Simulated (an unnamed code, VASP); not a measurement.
# NiCl: VASP beside the unnamed code

```
CELL_PARAMETERS angstrom
3.05990 0.00000 0.00000
0.00000 3.05990 0.00000
0.00000 0.00000 3.05990
ATOMIC_POSITIONS crystal
Ni 0.50000 0.50000 0.50000
Cl 0.00000 0.00000 0.00000
```

Alike in both runs: functional r2SCAN; k mesh 5 × 5 × 5; no spin polarisation.

The unnamed code relaxed the structure, and its values are those at the end. VASP's run is a single point on that final structure, the one shown.

```csv
,VASP,unnamed code
version,VASP 6.6.1,unnamed code
potentials or method,"VASP PAW PBE potentials, release 64 (Ni, Cl)",PAW plane waves
plane-wave cutoff (eV),660,500
occupations,"fermi-dirac, width 0.1 eV",fermi-dirac
valence electrons in the cell,17,25
```

|  | VASP | unnamed code | unnamed code less VASP |
| --- | --- | --- | --- |
| gap on the k mesh at the Fermi level (eV) | none | none | - |
| pressure (GPa) | 0.0 | 0.0 | -0.01 |

VASP's potentials were made for PBE, not for r2SCAN. A gap of «none» marks a metal or a gap that the smearing closes. VASP's potentials hold 17 valence electrons a cell and the unnamed code's 25, so a difference there can come from the potentials and not from the codes.

The k mesh is coarse, so the values compare programs but aren't converged.

Time and hardware:

|  | VASP | unnamed code |
| --- | --- | --- |
| wall time | not given | 15 s |
| run on | 1 core | 1 thread |
| processor | Intel Xeon 8259CL | Arm Neoverse V1 |
| launch command | `mpirun -np 1 vasp_std > vasp.out` | `dft run input.yaml --threads 1 --pin off --max-ram 2560MiB --backend cpu --events-out ev --progress --plain --runs-dir out` |

Each time is that of a single run on a host shared with other jobs, which can slow it. The unnamed code's time covers its whole relaxation, of 8 steps. The unnamed code was a development build. These times show the scale of the cost.
